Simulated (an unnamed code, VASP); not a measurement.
# One calculation of GaP, two programs

INCAR

```
SYSTEM = GaP
  PREC = Accurate
  ENCUT = 400
  EDIFF = 1E-6
  ISMEAR = 0
  SIGMA = 0.05
  LREAL = .False.
  LASPH = .True.
  NELM = 120
  ALGO = Normal
  ISIF = 2
  LWAVE = .False.
  LCHARG = .False.
  LDIPOL = .True.
  IDIPOL = 3
  DIPOL = 0.5 0.5 0.374
  GGA = PE
  IVDW = 12
  NBANDS = 26
  GGA_COMPAT = .False.
  NELMDL = -8
```

Contents of KPOINTS:

```
regular mesh
0
Gamma
  9 9 1
  0 0 0
```

Contents of POSCAR:

```
GaP
1.0
    3.8812079030      0.0000000000      0.0000000000
   -1.9406039515      3.3612246414      0.0000000000
    0.0000000000      0.0000000000     18.2936108563
Ga P
2 2
Direct
    0.3333333333      0.6666666667      0.2676784516
    0.4444444444      0.5555555556      0.5014652891
    0.6666666667      0.3333333333      0.2459875218
    0.7777777778      0.2222222222      0.4797743593
```

Input for the unnamed code:

```yaml
crystal:
  lattice:
    - [3.881207903, 0.0, 0.0]
    - [-1.9406039515, 3.3612246414, 0.0]
    - [0.0, 0.0, 18.2936108563]
  atoms:
    - { symbol: Ga, position: [0.3333333333, 0.6666666667, 0.2676784516] }
    - { symbol: P, position: [0.6666666667, 0.3333333333, 0.2459875218] }
    - { symbol: Ga, position: [0.4444444444, 0.5555555556, 0.5014652891] }
    - { symbol: P, position: [0.7777777778, 0.2222222222, 0.4797743593] }
basis:
  ecutwfc: 420
kpoints:
  mp_grid: { grid: [9, 9, 1] }
hamiltonian:
  xc: pbe
  pseudopotentials: { kind: paw, paw: { folder: soft_1 } }
  dispersion: d3bj
scf:
  occupations: { method: gaussian, width: 0.05 }
output:
  forces: true
  eigenvalues: true
efield:
  axis: 3
  dipole_correction: true
  ramp_width: 0.04
```

Alike in both runs: task single point; functional PBE; dispersion D3(BJ); k mesh 9 × 9 × 1; occupations gaussian, width 0.05 eV; no spin polarisation.

|  | VASP | unnamed code |
| --- | --- | --- |
| version | VASP 6.6.1 | unnamed code |
| potentials or method | VASP PAW PBE potentials, release 64 (Ga_d, P), cutoff 400 eV | scalar-relativistic, plane waves, PAW |
| valence electrons in the cell | 36 | 36 |

The unnamed code gave:

| Property | Result |
| --- | --- |
| gap on the k mesh at the Fermi level (eV) | 0.91 |
| least direct gap on the mesh (eV) | 1.17 |
| rms of the force components (eV/Å) | 0.028 |

Q: Which values does VASP return?

A: gap on the k mesh at the Fermi level (eV): 0.92; least direct gap on the mesh (eV): 1.18; rms of the force components (eV/Å): 0.028.

Cost of the runs:

|  | unnamed code | VASP |
| --- | --- | --- |
| wall time | 28 s | not given |
| run on | 1 thread | 1 core |
| processor | Arm Neoverse N1 | AMD EPYC 7R43 (Zen 3) |
| launch command | `dft run input.yaml --threads 1 --pin off --max-ram 3072MiB --backend cpu --events-out ev --progress --plain --runs-dir out` | `mpirun -np 1 vasp_std > vasp.out` |

Each run was timed once on a shared host, so it is rough. A run may also have computed things that aren't shown. The unnamed code was a development build.
